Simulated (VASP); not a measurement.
# MgO (I4/mmm) in VASP: relaxation of the atoms with PBEsol

Aim: the relaxation of the atoms of MgO with PBEsol.

Everything below comes from runs of VASP 6.6.1. Logs are shortened: lines on timing, memory, paths and dates and some standing lists are left out, and cuts for length are marked.

## Step 1: The cell of the first run

Symmetry: I4/mmm, No. 139, tetragonal system. Conventional cell: a = 2.950 Å, b = 2.950 Å, c = 4.242 Å, α = 90.00°, β = 90.00°, γ = 90.00°. Within 2.8 Å of Mg (site symmetry 4/mmm) lie 6 O at 2.09 to 2.12 Å. Within 2.8 Å of O (site symmetry 4/mmm) lie 6 Mg at 2.09 to 2.12 Å.

## Step 2: Relaxation of the atoms, PBEsol (strained cell)

INCAR reads:

```
SYSTEM = MgO
PREC = Accurate
ENCUT = 520
EDIFF = 1E-7
ISMEAR = 0
SIGMA = 0.02
LREAL = .False.
LASPH = .True.
NELM = 120
ALGO = Normal
ISIF = 2
LWAVE = .False.
LCHARG = .False.
GGA = PS
IBRION = 2
NSW = 60
EDIFFG = -0.002
GGA_COMPAT = .False.
NELMIN = 4
```

KPOINTS reads:

```
regular mesh
0
Gamma
  8 8 8
  0 0 0
```

POSCAR reads:

```
MgO
1.0
    0.0000000000      2.0863042966      2.1210107599
    2.0863042966      0.0000000000      2.1210107599
    2.0863042966      2.0863042966      0.0000000000
Mg O
1 1
Direct
    0.0000000000      0.0000000000      0.0000000000
    0.5000000000      0.5000000000      0.5000000000
```

Potentials or basis: VASP PAW PBE potentials, release 64 (Mg, O).

Command:

```sh
cat potpaw_PBE.64/Mg/POTCAR potpaw_PBE.64/O/POTCAR > POTCAR
mpirun -np 1 vasp_std > vasp.out
```

OUTCAR:

```text
SYSTEM = MgO
   PREC = Accurate
   ENCUT = 520
   EDIFF = 1E-7
   ISMEAR = 0
   LREAL = .False.
   LASPH = .True.
   NELM = 120
   ISIF = 2
   GGA = PS
   IBRION = 2
   NSW = 60
   EDIFFG = -0.002
   NELMIN = 4

 ion  position               nearest neighbor table
   1  0.000  0.000  0.000-   2 2.09   2 2.09   2 2.09   2 2.09   2 2.12   2 2.12
   2  0.500  0.500  0.500-   1 2.09   1 2.09   1 2.09   1 2.09   1 2.12   1 2.12

  LATTYP: Found a body centered tetragonal cell.
 ALAT       =     2.9504798315
 C/A-ratio  =     1.4377395414

  Lattice vectors:

 A1 = (  -2.0863042966,   0.0000000000,   2.1210107599)
 A2 = (   2.0863042966,   0.0000000000,   2.1210107599)
 A3 = (   0.0000000000,   2.0863042966,  -2.1210107599)

Analysis of symmetry for initial positions (statically):
=====================================================================
 Subroutine PRICEL returns:
 Original cell was already a primitive cell.

 Routine SETGRP: Setting up the symmetry group for a
 body centered tetragonal supercell.

 Subroutine GETGRP returns: Found 16 space group operations
 (whereof 16 operations were pure point group operations)
 out of a pool of 16 trial point group operations.

The static configuration has the point symmetry D_4h.

Analysis of symmetry for dynamics (positions and initial velocities):
=====================================================================
 Subroutine PRICEL returns:
 Original cell was already a primitive cell.

 Routine SETGRP: Setting up the symmetry group for a
 body centered tetragonal supercell.

 Subroutine GETGRP returns: Found 16 space group operations
 (whereof 16 operations were pure point group operations)
 out of a pool of 16 trial point group operations.

The dynamic configuration has the point symmetry D_4h.

 Subroutine INISYM returns: Found 16 space group operations
 (whereof 16 operations are pure point group operations),
 and found     1 'primitive' translations

----------------------------------------------------------------------------------------

                                     Primitive cell

  volume of cell :      18.4641

  direct lattice vectors                    reciprocal lattice vectors
     0.000000000  2.086304297  2.121010760    -0.239658232  0.239658232  0.235736664
     2.086304297  0.000000000  2.121010760     0.239658232 -0.239658232  0.235736664
     2.086304297  2.086304297  0.000000000     0.239658232  0.239658232 -0.235736664

  length of vectors
     2.975122226  2.975122226  2.950479831     0.412848533  0.412848533  0.412848533

  position of ions in fractional coordinates (direct lattice)
     0.000000000  0.000000000  0.000000000
     0.500000000  0.500000000  0.500000000

  ion indices of the primitive-cell ions
   primitive index   ion index
                 1           1
                 2           2

----------------------------------------------------------------------------------------

 KPOINTS: regular mesh

Automatic generation of k-mesh.
 Grid dimensions read from file:
 generate k-points for:    8    8    8

 Generating k-lattice:

  Cartesian coordinates                     Fractional coordinates (reciprocal lattice)
    -0.029957279  0.029957279  0.029467083     0.125000000  0.000000000  0.000000000
     0.029957279 -0.029957279  0.029467083     0.000000000  0.125000000  0.000000000
     0.029957279  0.029957279 -0.029467083     0.000000000  0.000000000  0.125000000

  Length of vectors
     0.051606067  0.051606067  0.051606067

  Shift w.r.t. Gamma in fractional coordinates (k-lattice)
     0.000000000  0.000000000  0.000000000

 Subroutine IBZKPT returns following result:
 ===========================================

 Found     59 irreducible k-points:

 Following reciprocal coordinates:
            Coordinates               Weight
  0.000000  0.000000  0.000000      1.000000
  0.125000  0.000000  0.000000      8.000000
  0.250000  0.000000  0.000000      8.000000
  0.375000 -0.000000  0.000000      8.000000
  0.500000  0.000000  0.000000      4.000000
  0.125000  0.125000  0.000000      2.000000
[... 16 lines left out ...]
  0.250000 -0.000000  0.125000     16.000000
  0.375000 -0.000000  0.125000     16.000000
 [... further k-points ...]
   k-points           NKPTS =     59   k-points in BZ     NKDIM =     59   number of bands    NBANDS=      8
   number of dos      NEDOS =    301   number of ions     NIONS =      2
   total plane-waves  NPLWV =  13824
   dimension x,y,z NGX =    24 NGY =   24 NGZ =   24
   dimension x,y,z NGXF=    48 NGYF=   48 NGZF=   48
   ions per type =               1   1
   NGX,Y,Z   is equivalent  to a cutoff of  13.41, 13.41, 13.52 a.u.
   NGXF,Y,Z  is equivalent  to a cutoff of  26.82, 26.82, 27.05 a.u.
 SYSTEM =  MgO
   PREC   = accura    normal or accurate (medium, high low for compatibility)
   ISTART =      0    job   : 0-new  1-cont  2-samecut
   ICHARG =      2    charge: 1-file 2-atom 10-const
   ISPIN  =      1    spin polarized calculation?
   LNONCOLLINEAR =      F non collinear calculations
   LSORBIT =      F    spin-orbit coupling
   LASPH  =      T    aspherical Exc in radial PAW
   ENCUT  =  520.0 eV  38.22 Ry    6.18 a.u.   5.53  5.53  5.49*2*pi/ulx,y,z
   NELM   =    120;   NELMIN=  4; NELMDL= -5     # of ELM steps
   EDIFF  = 0.1E-06   stopping-criterion for ELM
   LREAL  =      F    real-space projection
   EDIFFG = -.2E-02   stopping-criterion for IOM
   NSW    =     60    number of steps for IOM
   IBRION =      2    ionic relax: 0-MD 1-quasi-New 2-CG
   NFREE  =      1    steps in history (QN), initial steepest desc. (CG)
   ISIF   =      2    stress and relaxation
   ISYM   =      2    0-nonsym 1-usesym 2-fastsym
   POTIM  = 0.5000    time-step for ionic-motion
   TEBEG  =    0.0;   TEEND  =   0.0 temperature during run
   PSTRESS=    0.0 pullay stress
   NELECT =       8.0000    total number of electrons
   NUPDOWN=      -1.0000    fix difference up-down
   EMIN   =  10.00;   EMAX   =-10.00  energy-range for DOS
   EFERMI =   0.00;   METHOD = LEGACY
   ISMEAR =     0;   SIGMA  =   0.02  broadening in eV -4-tet -1-fermi 0-gaus
   EFERMI_NEDOS =   21; number of points for ismear=-14 and -15
   IALGO  =     38    algorithm
   IMIX   =      4    mixing-type and parameters
     AMIX     =   0.40;   BMIX     =  1.00
     AMIX_MAG =   1.60;   BMIX_MAG =  1.00
  volume/ion in A,a.u.               =       9.23        62.30
  Fermi-wavevector in a.u.,A,eV,Ry     =   1.238784  2.340962 20.879293  1.534585
  Thomas-Fermi vector in A             =   2.373294
   LORBIT       =      0    0 simple, 1 ext, 2 COOP (PROOUT), +10 PAW based schemes
   GGA     = PS    functional components
   LHFCALC =     F    Hartree Fock is set to
   AEXX    =    0.0000 exact exchange contribution
   IVDW    =     0    specifies the selected vdW correction
   LEPSILON=     F    determine dielectric tensor
   LRPA    =     F    only Hartree local field effects (RPA)
 conjugate gradient relaxation of ions
 non-spin polarized calculation
 Gauss-broadening in eV      SIGMA  =   0.02
  energy-cutoff  :      520.00
  volume of cell :       18.46
 maximum number of plane-waves:       531
 NGX is ok and might be reduce to    24

 number of electron       8.0000004 magnetization

 Free energy of the ion-electron system (eV)
  ---------------------------------------------------
  ext. energy  EPLUGINS =         0.00000000
  ---------------------------------------------------
  free energy    TOTEN  =       -12.50899090 eV

  energy without entropy =      -12.50899090  energy(sigma->0) =      -12.50899090

 E-fermi :   3.3135     XC(G=0): -11.3668

 val. band max:        3.1778026078   @ k =   0.0000   0.0000   0.0000
 cond. band min:       7.9019311709   @ k =   0.0000   0.0000   0.0000
 fundamental gap:      4.7241285631
 Fermi energy:         3.3135488398

 k-point     1 :       0.0000    0.0000    0.0000
  band No.  band energies     occupation
      1     -14.1122      2.00000
      2       3.1439      2.00000
      3       3.1439      2.00000
      4       3.1778      2.00000
      5       7.9019      0.00000
      6      18.7374      0.00000
      7      18.9149      0.00000
      8      18.9149      0.00000

 k-point     2 :       0.1250    0.0000    0.0000
  band No.  band energies     occupation
      1     -13.9421      2.00000
      2       2.1803      2.00000
      3       3.0419      2.00000
      4       3.0547      2.00000
      5       8.8211      0.00000
      6      17.1589      0.00000
      7      19.1556      0.00000
      8      19.2913      0.00000

 k-point     3 :       0.2500    0.0000    0.0000
  band No.  band energies     occupation
      1     -13.4993      2.00000
      2       0.4368      2.00000
      3       2.7970      2.00000
      4       2.8066      2.00000
      5      10.2489      0.00000
      6      15.6430      0.00000
      7      19.6284      0.00000
      8      19.8796      0.00000

 k-point     4 :       0.3750   -0.0000    0.0000
  band No.  band energies     occupation
      1     -12.9976      2.00000
      2      -1.0098      2.00000
      3       2.5556      2.00000
      4       2.5850      2.00000
      5      10.9033      0.00000
      6      15.5242      0.00000
      7      19.4413      0.00000
      8      19.7943      0.00000

 k-point     5 :       0.5000    0.0000    0.0000
  band No.  band energies     occupation
      1     -12.7667      2.00000
      2      -1.5771      2.00000
      3       2.4598      2.00000
      4       2.4968      2.00000
      5      10.9721      0.00000
      6      15.7896      0.00000
      7      19.2734      0.00000
      8      19.6427      0.00000

 k-point     6 :       0.1250    0.1250    0.0000
  band No.  band energies     occupation
      1     -13.8941      2.00000
      2       2.1178      2.00000
      3       2.9162      2.00000
      4       2.9162      2.00000
      5       9.1243      0.00000
      6      16.6202      0.00000
      7      19.4648      0.00000
      8      19.4648      0.00000

 k-point     7 :       0.2500    0.1250    0.0000
  band No.  band energies     occupation
      1     -13.5530      2.00000
      2       0.8603      2.00000
      3       2.6497      2.00000
      4       2.6719      2.00000
      5      10.4203      0.00000
      6      15.3381      0.00000
      7      19.3753      0.00000
      8      20.0414      0.00000
[... 133 lines left out ...]
 k-point    20 :      -0.3750    0.3750    0.0000
  band No.  band energies     occupation
      1     -12.4960      2.00000
      2      -0.4661      2.00000
      3       0.3739      2.00000
      4       2.0190      2.00000
      5      13.2332      0.00000
      6      15.0180      0.00000
      7      15.5311      0.00000
      8      21.4402      0.00000

 k-point    21 :       0.5000    0.5000    0.0000
  band No.  band energies     occupation
      1     -12.5297      2.00000
      2      -1.0797      2.00000
      3       1.8207      2.00000
      4       1.8207      2.00000
      5      12.2049      0.00000
      6      13.1808      0.00000
      7      16.1085      0.00000
      8      22.3084      0.00000

 k-point    22 :       0.1250    0.0000    0.1250
  band No.  band energies     occupation
      1     -13.8848      2.00000
      2       2.0893      2.00000
      3       2.8917      2.00000
      4       2.9399      2.00000
      5       9.1198      0.00000
      6      16.6374      0.00000
      7      19.3186      0.00000
      8      19.4074      0.00000

 k-point    23 :       0.2500   -0.0000    0.1250
  band No.  band energies     occupation
      1     -13.5368      2.00000
      2       0.8314      2.00000
      3       2.6360      2.00000
      4       2.6722      2.00000
      5      10.4123      0.00000
      6      15.2786      0.00000
      7      19.5539      0.00000
      8      19.8940      0.00000

 k-point    24 :       0.3750   -0.0000    0.1250
  band No.  band energies     occupation
      1     -13.0568      2.00000
      2      -0.5314      2.00000
      3       2.2800      2.00000
      4       2.4274      2.00000
      5      11.4254      0.00000
      6      14.9971      0.00000
      7      18.6349      0.00000
      8      19.9718      0.00000

 [... further k-points ...]

------------------------ aborting loop because EDIFF is reached ----------------------------------------

  FORCE on cell =-STRESS in cart. coord.  units (eV):
  Direction    XX          YY          ZZ          XY          YZ          ZX
  --------------------------------------------------------------------------------------
  -------------------------------------------------------------------------------------
  Total        0.3374421      0.3374421     -0.0702402      0.0000000     -0.0000000      0.0000000
  in kB       29.2807146     29.2807146     -6.0949228      0.0000000     -0.0000000      0.0000000
  external PRESSURE =      17.4888355 kB  Pullay stress =       0.0000000 kB

 VOLUME and BASIS-vectors are now :
 -----------------------------------------------------------------------------
  energy-cutoff  :      520.00
  volume of cell :       18.46
      direct lattice vectors                 reciprocal lattice vectors
     0.000000000  2.086304297  2.121010760    -0.239658232  0.239658232  0.235736664
     2.086304297  0.000000000  2.121010760     0.239658232 -0.239658232  0.235736664
     2.086304297  2.086304297  0.000000000     0.239658232  0.239658232 -0.235736664

 POSITION                                       TOTAL-FORCE (eV/Angst)
 -----------------------------------------------------------------------------------
      0.00000      0.00000      0.00000        -0.000000      0.000000      0.000000
      2.08630      2.08630      2.12101         0.000000     -0.000000      0.000000
 -----------------------------------------------------------------------------------
    total drift:                               -0.000000     -0.000000      0.000000

  FREE ENERGIE OF THE ION-ELECTRON SYSTEM (eV)
  ---------------------------------------------------
  free  energy   TOTEN  =       -12.5089909028 eV

  energy  without entropy=      -12.5089909028  energy(sigma->0) =      -12.50899090

 reached required accuracy - stopping structural energy minimisation
```

Run time: 6.1 s. Hardware: 1 thread of Intel Xeon 8481C, shared host; peak memory 0.14 GiB.

What came out:

| Item | Value |
| --- | --- |
| Free energy | -12.5090 eV |
| Pressure after relaxing | 1.7 GPa |
| Band gap on the k mesh | 4.72 eV |

Stress tensor (GPa, compression positive):
```
 2.93  0.00  0.00
 0.00  2.93  0.00
 0.00  0.00 -0.61
```

Final structure:
```
CELL_PARAMETERS angstrom
0.00000 2.08630 2.12101
2.08630 0.00000 2.12101
2.08630 2.08630 0.00000
ATOMIC_POSITIONS crystal
Mg 0.00000 0.00000 0.00000
O 0.50000 0.50000 0.50000
```

Caveat: the cell differs from its parent crystal (strained cell); the PAW data sets were made with another functional, which shifts forces and pressure a little.
